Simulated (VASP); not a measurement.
# ScC8 (Im-3m) in VASP: single point with PBE

Aim: the single point of ScC8 with PBE.

Everything below comes from runs of VASP 6.6.1. Logs are shortened: lines on timing, memory, paths and dates and some standing lists are left out, and cuts for length are marked.

### 1 The cell of the first run

Symmetry: Im-3m, No. 229, cubic system. Conventional cell: a = 5.812 Å, b = 5.812 Å, c = 5.812 Å, α = 90.00°, β = 90.00°, γ = 90.00°. Sc (site symmetry m-3m) has 8 C at 1.89 Å within 2.5 Å. Within 1.7 Å of C (site symmetry 3m) lie 1 C at 1.25 Å.

The cell was generated, and may not be a known phase.

### 2 Single point, PBE

The input, INCAR:

```
SYSTEM = ScC8
PREC = Accurate
ENCUT = 600
EDIFF = 1E-6
ISMEAR = 0
SIGMA = 0.1
LREAL = .FALSE.
LASPH = .TRUE.
NELM = 120
ALGO = Normal
ISIF = 2
LWAVE = .FALSE.
LCHARG = .FALSE.
GGA = PE
NBANDS = 32
GGA_COMPAT = .FALSE.
```

The input, KPOINTS:

```
regular mesh
0
G
  4 4 4
  0 0 0
```

The input, POSCAR:

```
ScC8
1.0
   -2.9060695300      2.9060695300      2.9060695300
    2.9060695300     -2.9060695300      2.9060695300
    2.9060695300      2.9060695300     -2.9060695300
Sc C
1 8
Direct
    0.0000000000      0.0000000000      0.0000000000
    0.6238900000      0.6238900000      0.6238900000
    0.0000000000      0.0000000000      0.3761100000
    0.0000000000      0.3761100000      0.0000000000
    0.3761100000      0.0000000000      0.0000000000
    0.0000000000      0.0000000000      0.6238900000
    0.3761100000      0.3761100000      0.3761100000
    0.0000000000      0.6238900000      0.0000000000
    0.6238900000      0.0000000000      0.0000000000
```

Potentials or basis: VASP PAW PBE potentials, release 64 (Sc_sv, C).

Run with:

```sh
> cat potpaw_PBE.64/Sc_sv/POTCAR potpaw_PBE.64/C/POTCAR > POTCAR
> mpirun -np 1 vasp_std > vasp.out
```

OUTCAR:

```text
SYSTEM = ScC8
   PREC = Accurate
   ENCUT = 600
   EDIFF = 1E-6
   ISMEAR = 0
   LREAL = .FALSE.
   LASPH = .TRUE.
   NELM = 120
   ISIF = 2
   GGA = PE

 ion  position               nearest neighbor table
   1  0.000  0.000  0.000-   2 1.89   3 1.89   4 1.89   5 1.89   6 1.89   7 1.89   8 1.89   9 1.89

   2  0.624  0.624  0.624-   7 1.25   1 1.89
   3  0.000  0.000  0.376-   6 1.25   1 1.89
   4  0.000  0.376  0.000-   8 1.25   1 1.89
   5  0.376  0.000  0.000-   9 1.25   1 1.89
   6  0.000  0.000  0.624-   3 1.25   1 1.89
   7  0.376  0.376  0.376-   2 1.25   1 1.89
   8  0.000  0.624  0.000-   4 1.25   1 1.89
   9  0.624  0.000  0.000-   5 1.25   1 1.89

  LATTYP: Found a body centered cubic cell.
 ALAT       =     5.8121390600

  Lattice vectors:

 A1 = (  -2.9060695300,   2.9060695300,   2.9060695300)
 A2 = (   2.9060695300,  -2.9060695300,   2.9060695300)
 A3 = (   2.9060695300,   2.9060695300,  -2.9060695300)

Analysis of symmetry for initial positions (statically):
=====================================================================
 Subroutine PRICEL returns:
 Original cell was already a primitive cell.

 Routine SETGRP: Setting up the symmetry group for a
 body centered cubic supercell.

 Subroutine GETGRP returns: Found 48 space group operations
 (whereof 48 operations were pure point group operations)
 out of a pool of 48 trial point group operations.

The static configuration has the point symmetry O_h .

Analysis of symmetry for dynamics (positions and initial velocities):
=====================================================================
 Subroutine PRICEL returns:
 Original cell was already a primitive cell.

 Routine SETGRP: Setting up the symmetry group for a
 body centered cubic supercell.

 Subroutine GETGRP returns: Found 48 space group operations
 (whereof 48 operations were pure point group operations)
 out of a pool of 48 trial point group operations.

The dynamic configuration has the point symmetry O_h .

 Subroutine INISYM returns: Found 48 space group operations
 (whereof 48 operations are pure point group operations),
 and found     1 'primitive' translations

----------------------------------------------------------------------------------------

                                     Primitive cell

  volume of cell :      98.1698

  direct lattice vectors                    reciprocal lattice vectors
    -2.906069530  2.906069530  2.906069530     0.000000000  0.172053695  0.172053695
     2.906069530 -2.906069530  2.906069530     0.172053695  0.000000000  0.172053695
     2.906069530  2.906069530 -2.906069530     0.172053695  0.172053695  0.000000000

  length of vectors
     5.033460076  5.033460076  5.033460076     0.243320669  0.243320669  0.243320669

  position of ions in fractional coordinates (direct lattice)
     0.000000000  0.000000000  0.000000000
     0.623890000  0.623890000  0.623890000
     0.000000000  0.000000000  0.376110000
     0.000000000  0.376110000  0.000000000
     0.376110000  0.000000000  0.000000000
     0.000000000  0.000000000  0.623890000
     0.376110000  0.376110000  0.376110000
     0.000000000  0.623890000  0.000000000
     0.623890000  0.000000000  0.000000000

  ion indices of the primitive-cell ions
   primitive index   ion index
                 1           1
                 2           2
                 3           3
                 4           4
                 5           5
                 6           6
                 7           7
                 8           8
                 9           9

----------------------------------------------------------------------------------------

 KPOINTS: regular mesh

Automatic generation of k-mesh.
 Grid dimensions read from file:
 generate k-points for:    4    4    4

 Generating k-lattice:

  Cartesian coordinates                     Fractional coordinates (reciprocal lattice)
     0.000000000  0.043013424  0.043013424     0.250000000  0.000000000  0.000000000
     0.043013424  0.000000000  0.043013424     0.000000000  0.250000000  0.000000000
     0.043013424  0.043013424  0.000000000     0.000000000  0.000000000  0.250000000

  Length of vectors
     0.060830167  0.060830167  0.060830167

  Shift w.r.t. Gamma in fractional coordinates (k-lattice)
     0.000000000  0.000000000  0.000000000

 Subroutine IBZKPT returns following result:
 ===========================================

 Found      8 irreducible k-points:

 Following reciprocal coordinates:
            Coordinates               Weight
  0.000000  0.000000  0.000000      1.000000
  0.250000  0.000000  0.000000     12.000000
  0.500000  0.000000  0.000000      6.000000
  0.250000  0.250000  0.000000     24.000000
  0.250000  0.250000  0.250000      2.000000
 -0.250000  0.250000  0.250000      6.000000
  0.500000  0.500000  0.250000     12.000000
  0.500000  0.500000  0.500000      1.000000
   k-points           NKPTS =      8   k-points in BZ     NKDIM =      8   number of bands    NBANDS=     32
   number of dos      NEDOS =    301   number of ions     NIONS =      9
   total plane-waves  NPLWV =  64000
   dimension x,y,z NGX =    40 NGY =   40 NGZ =   40
   dimension x,y,z NGXF=    80 NGYF=   80 NGZF=   80
   ions per type =               1   8
   NGX,Y,Z   is equivalent  to a cutoff of  13.21, 13.21, 13.21 a.u.
   NGXF,Y,Z  is equivalent  to a cutoff of  26.42, 26.42, 26.42 a.u.
 SYSTEM =  ScC8
   PREC   = accura    normal or accurate (medium, high low for compatibility)
   ISTART =      0    job   : 0-new  1-cont  2-samecut
   ICHARG =      2    charge: 1-file 2-atom 10-const
   ISPIN  =      1    spin polarized calculation?
   LNONCOLLINEAR =      F non collinear calculations
   LSORBIT =      F    spin-orbit coupling
   LASPH  =      T    aspherical Exc in radial PAW
   ENCUT  =  600.0 eV  44.10 Ry    6.64 a.u.  10.05 10.05 10.05*2*pi/ulx,y,z
   NELM   =    120;   NELMIN=  2; NELMDL= -5     # of ELM steps
   EDIFF  = 0.1E-05   stopping-criterion for ELM
   LREAL  =      F    real-space projection
[... 7 lines left out ...]
   TEBEG  =    0.0;   TEEND  =   0.0 temperature during run
   PSTRESS=    0.0 pullay stress
   NELECT =      43.0000    total number of electrons
   NUPDOWN=      -1.0000    fix difference up-down
   EMIN   =  10.00;   EMAX   =-10.00  energy-range for DOS
   EFERMI =   0.00;   METHOD = LEGACY
   ISMEAR =     0;   SIGMA  =   0.10  broadening in eV -4-tet -1-fermi 0-gaus
   EFERMI_NEDOS =   21; number of points for ismear=-14 and -15
   IALGO  =     38    algorithm
   IMIX   =      4    mixing-type and parameters
     AMIX     =   0.40;   BMIX     =  1.00
     AMIX_MAG =   1.60;   BMIX_MAG =  1.00
  volume/ion in A,a.u.               =      10.91        73.61
  Fermi-wavevector in a.u.,A,eV,Ry     =   1.243288  2.349473 21.031402  1.545764
  Thomas-Fermi vector in A             =   2.377605
   LORBIT       =      0    0 simple, 1 ext, 2 COOP (PROOUT), +10 PAW based schemes
   GGA     = PE    functional components
   LHFCALC =     F    Hartree Fock is set to
   AEXX    =    0.0000 exact exchange contribution
   IVDW    =     0    specifies the selected vdW correction
   LEPSILON=     F    determine dielectric tensor
   LRPA    =     F    only Hartree local field effects (RPA)
 non-spin polarized calculation
 Gauss-broadening in eV      SIGMA  =   0.10
  energy-cutoff  :      600.00
  volume of cell :       98.17
 maximum number of plane-waves:      3352
   NGX = 21   NGY = 21   NGZ = 21

 number of electron      43.0000000 magnetization

 Free energy of the ion-electron system (eV)
  ---------------------------------------------------
  ext. energy  EPLUGINS =         0.00000000
  ---------------------------------------------------
  free energy    TOTEN  =       -55.68092504 eV

  energy without entropy =      -55.64140340  energy(sigma->0) =      -55.66116422

 E-fermi :   2.4860     XC(G=0):  -9.8883

 val. band max:        2.4745910901   @ k =   0.2500   0.2500   0.0000
 cond. band min:       2.5811500902   @ k =  -0.2500   0.2500   0.2500
 fundamental gap:      0.1065590001
 Fermi energy:         2.4859906077

 k-point     1 :       0.0000    0.0000    0.0000
  band No.  band energies     occupation
      1     -42.7590      2.00000
      2     -22.3444      2.00000
      3     -22.3444      2.00000
      4     -22.3444      2.00000
      5     -13.0565      2.00000
      6     -11.2186      2.00000
[... 24 lines left out ...]
     31      11.3096      0.00000
     32      11.3359      0.00000

 k-point     2 :       0.2500    0.0000    0.0000
  band No.  band energies     occupation
      1     -42.7589      2.00000
      2     -22.3556      2.00000
      3     -22.3488      2.00000
      4     -22.3433      2.00000
      5     -12.7651      2.00000
      6     -11.4185      2.00000
[... 24 lines left out ...]
     31      10.0923      0.00000
     32      11.0052      0.00000

 k-point     3 :       0.5000    0.0000    0.0000
  band No.  band energies     occupation
      1     -42.7588      2.00000
      2     -22.3667      2.00000
      3     -22.3532      2.00000
      4     -22.3421      2.00000
      5     -12.2457      2.00000
      6     -11.8469      2.00000
[... 24 lines left out ...]
     31      10.6108      0.00000
     32      10.9175      0.00000

 k-point     4 :       0.2500    0.2500    0.0000
  band No.  band energies     occupation
      1     -42.7588      2.00000
      2     -22.3628      2.00000
      3     -22.3538      2.00000
      4     -22.3454      2.00000
      5     -12.2940      2.00000
      6     -11.5885      2.00000
[... 24 lines left out ...]
     31      10.6147      0.00000
     32      11.0216      0.00000

 k-point     5 :       0.2500    0.2500    0.2500
  band No.  band energies     occupation
      1     -42.7588      2.00000
      2     -22.3543      2.00000
      3     -22.3543      2.00000
      4     -22.3543      2.00000
      5     -11.8907      2.00000
      6     -11.5957      2.00000
[... 24 lines left out ...]
     31       8.8032      0.00000
     32       8.8032      0.00000

 k-point     6 :      -0.2500    0.2500    0.2500
  band No.  band energies     occupation
      1     -42.7588      2.00000
      2     -22.3547      2.00000
      3     -22.3534      2.00000
      4     -22.3534      2.00000
      5     -12.4960      2.00000
      6     -11.5121      2.00000
[... 24 lines left out ...]
     31      10.4506      0.00000
     32      10.5304      0.00000

 k-point     7 :       0.5000    0.5000    0.2500
  band No.  band energies     occupation
      1     -42.7587      2.00000
      2     -22.3647      2.00000
      3     -22.3579      2.00000
      4     -22.3524      2.00000
      5     -12.0202      2.00000
      6     -11.8039      2.00000
[... 24 lines left out ...]
     31      10.0775      0.00000
     32      10.6061      0.00000

 k-point     8 :       0.5000    0.5000    0.5000
  band No.  band energies     occupation
      1     -42.7586      2.00000
      2     -22.3627      2.00000
      3     -22.3627      2.00000
      4     -22.3627      2.00000
      5     -11.7592      2.00000
      6     -11.7592      2.00000
[... 24 lines left out ...]
     31       8.4162      0.00000
     32       8.4162      0.00000

------------------------ aborting loop because EDIFF is reached ----------------------------------------

  FORCE on cell =-STRESS in cart. coord.  units (eV):
  Direction    XX          YY          ZZ          XY          YZ          ZX
  --------------------------------------------------------------------------------------
  -------------------------------------------------------------------------------------
  Total       30.9583178     30.9583178     30.9583178      0.0000000      0.0000000      0.0000000
  in kB      505.2542126    505.2542126    505.2542126      0.0000000      0.0000000      0.0000000
  external PRESSURE =     505.2542126 kB  Pullay stress =       0.0000000 kB

 VOLUME and BASIS-vectors are now :
 -----------------------------------------------------------------------------
  energy-cutoff  :      600.00
  volume of cell :       98.17
      direct lattice vectors                 reciprocal lattice vectors
    -2.906069530  2.906069530  2.906069530     0.000000000  0.172053695  0.172053695
     2.906069530 -2.906069530  2.906069530     0.172053695  0.000000000  0.172053695
     2.906069530  2.906069530 -2.906069530     0.172053695  0.172053695  0.000000000

 POSITION                                       TOTAL-FORCE (eV/Angst)
 -----------------------------------------------------------------------------------
      0.00000      0.00000      0.00000         0.000000      0.000000      0.000000
      1.81307      1.81307      1.81307        -0.150714     -0.150714     -0.150714
      1.09300      1.09300     -1.09300         0.150714      0.150714     -0.150714
      1.09300     -1.09300      1.09300         0.150714     -0.150714      0.150714
     -1.09300      1.09300      1.09300        -0.150714      0.150714      0.150714
      1.81307      1.81307     -1.81307        -0.150714     -0.150714      0.150714
      1.09300      1.09300      1.09300         0.150714      0.150714      0.150714
      1.81307     -1.81307      1.81307        -0.150714      0.150714     -0.150714
     -1.81307      1.81307      1.81307         0.150714     -0.150714     -0.150714
 -----------------------------------------------------------------------------------
    total drift:                               -0.000000      0.000000     -0.000000

  FREE ENERGIE OF THE ION-ELECTRON SYSTEM (eV)
  ---------------------------------------------------
  free  energy   TOTEN  =       -55.6809250395 eV

  energy  without entropy=      -55.6414033992  energy(sigma->0) =      -55.66116422
```

Wall time 32 s (1 thread of Intel Xeon 8481C, shared host); peak memory 0.24 GiB.

Results:

- Free energy: -55.6809 eV
- Pressure: 50.5 GPa
- Largest force: 0.261 eV/Å
- Band gap on the k mesh: zero (an odd number of electrons rules out a gap without spin polarisation)

Forces in eV/Å, atoms in the order of the input:
```
Sc   0.000  0.000  0.000
C   -0.151 -0.151 -0.151
C    0.151  0.151 -0.151
C    0.151 -0.151  0.151
C   -0.151  0.151  0.151
C   -0.151 -0.151  0.151
C    0.151  0.151  0.151
C   -0.151  0.151 -0.151
C    0.151 -0.151 -0.151
```

Caveat: the k points lie up to 0.38 Å⁻¹ apart, too coarse for converged energies and pressures of a metal; an odd number of electrons without spin polarisation forces a metal; a magnetic or distorted state may lie lower.

The gap in the log of VASP goes by the Fermi energy; the results here count the filled bands.